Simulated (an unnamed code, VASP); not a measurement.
# ZnSe2: VASP beside the unnamed code

```
CELL_PARAMETERS angstrom
5.00077 0.00000 0.00000
0.00000 6.07076 0.00000
0.00000 0.00000 3.79563
ATOMIC_POSITIONS crystal
Zn 0.00000 0.00000 0.00000
Zn 0.50000 0.50000 0.50000
Se 0.20300 0.37500 0.00000
Se 0.29700 0.87500 0.50000
Se 0.79700 0.62500 0.00000
Se 0.70300 0.12500 0.50000
```

Change from the starting cell: species swapped into the FeS2 type (Pnnm, No. 58).

Alike in both runs: task single point; functional PBE; k mesh 4 × 4 × 4; occupations gaussian, width 0.1 eV; no spin polarisation.

|  | VASP | unnamed code |
| --- | --- | --- |
| version | VASP 6.6.1 | unnamed code |
| potentials or method | VASP PAW PBE potentials, release 64 (Zn, Se), cutoff 520 eV | scalar-relativistic, plane waves, PAW |
| valence electrons in the cell | 48 | 88 |

|  | VASP | unnamed code | unnamed code less VASP |
| --- | --- | --- | --- |
| gap on the k mesh at the Fermi level (eV) | none | none | - |
| pressure (GPa) | 10.3 | 10.1 | -0.26 |
| traceless stress, the component that is largest in VASP (GPa) | -3.02 | -3.02 | -0.001 |
| rms of the force components (eV/Å) | 0.610 | 0.608 | -0.0025 |

Atom by atom the forces differ by 0.002 eV/Å (rms over components). A gap of «none» marks a metal or a gap that the smearing closes. The functional is the same, so the differences come from potentials, cutoffs and numerics. VASP's potentials hold 48 valence electrons a cell and the unnamed code's 88, so a difference there can come from the potentials and not from the codes.

The k mesh is coarse, so the values compare programs but aren't converged.

Time and hardware:

|  | VASP | unnamed code |
| --- | --- | --- |
| wall time | not given | 9 s |
| run on | 1 core | 1 thread |
| processor | Intel Xeon 6975P-C (Granite Rapids) | Intel Xeon at 2.7 GHz |
| launch command | `mpirun -np 1 vasp_std > vasp.out` | `dft run input.yaml --threads 1 --pin off --max-ram 2560MiB --backend cpu --events-out ev --progress --plain --runs-dir out` |

Each run was timed once on a shared host, so it is rough. A run may also have computed things that aren't shown. The unnamed code was a development build. These times show the scale of the cost.
